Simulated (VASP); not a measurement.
Runs of VASP 6.6.1 on BP. The structure is cubic, space group F-43m (No. 216). The conventional cell has a = 4.537 Å, b = 4.537 Å, c = 4.537 Å, α = 90.00°, β = 90.00°, γ = 90.00°. B (site symmetry -43m) has 4 P at 1.96 Å within 2.6 Å. P (site symmetry -43m) has 4 B at 1.96 Å within 2.6 Å. 

```csv
task,level,potentials or basis,k mesh,cutoff (eV),GW scheme,GW iterations,cutoff of the response function,frequency points,empty bands,gap on the mesh (eV),pressure (GPa)
single point,PBE,"VASP PAW PBE potentials, release 64 (B, P)",14 × 14 × 14,520,-,-,-,-,-,1.24,1.0
single point,PBE,"VASP PAW PBE potentials, release 64 (B, P)",20 × 20 × 20,520,-,-,-,-,-,1.24,1.0
single point,PBEsol,"VASP PAW PBE potentials, release 64 (B, P)",6 × 6 × 6,500,-,-,-,-,-,1.22,-1.6
single point,PBE,"VASP PAW PBE potentials, release 64 (B, P)",8 × 8 × 8,500,-,-,-,-,-,(a),1.1
```

Alike in all rows: no spin polarisation; cell as given; smearing gaussian 0.01 eV.

Q: Estimate the missing entries.

A: (a) 1.27.

Caveats: the PAW data sets were made with another functional, which shifts forces and pressure a little (some runs).

A k mesh can miss the band edges.

Wall-clock times with 2 atoms in the input: PBEsol single point, 3.9 s; PBE single point (3 runs), 6.3 to 33 s each. They ran on one MPI rank of Intel Xeon 8259CL or Intel Xeon Platinum 8259CL (Skylake/Cascade Lake). Launch command: `mpirun -np 1 vasp_std > vasp.out`. Each time covers all that its run computed. The hosts were shared with other jobs.
